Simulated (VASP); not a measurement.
Runs of VASP 6.6.1 on Be. The structure is that of space group Pm-3m (No. 221), or close to it. The cells are those of the table. This isn't the form of Be at room conditions, which is hcp.

| cell | k mesh | gap on the mesh (eV) | pressure (GPa) |
| --- | --- | --- | --- |
| a = 2.177 Å, 1 atom | 21 × 21 × 21 | none | -0.9 |
| a = 2.166 Å, 1 atom | 21 × 21 × 21 | none | 0.2 |
| a = 2.155 Å, 1 atom | 21 × 21 × 21 | none | (a) |
| a = 2.166 Å, 1 atom | 22 × 22 × 22 | none | 0.2 |

Alike in all rows: task single point; level PBEsol; potentials or basis VASP PAW PBE potentials, release 64 (Be); no spin polarisation; cutoff (eV) 600; smearing fermi-dirac 0.05 eV.

Question: Estimate the missing entries.

Answer: (a) 1.4.

Caveats: the PAW data sets were made with another functional, which shifts forces and pressure a little.

A gap of «none» marks levels without a gap at the run's occupations.

Timing: 4 timed runs behind this (PBEsol single point) needed 6.6 to 12 s of wall time each, on one MPI rank of Intel Xeon 8481C. Launch command: `mpirun -np 1 vasp_std > vasp.out`. The hosts were shared with other jobs.
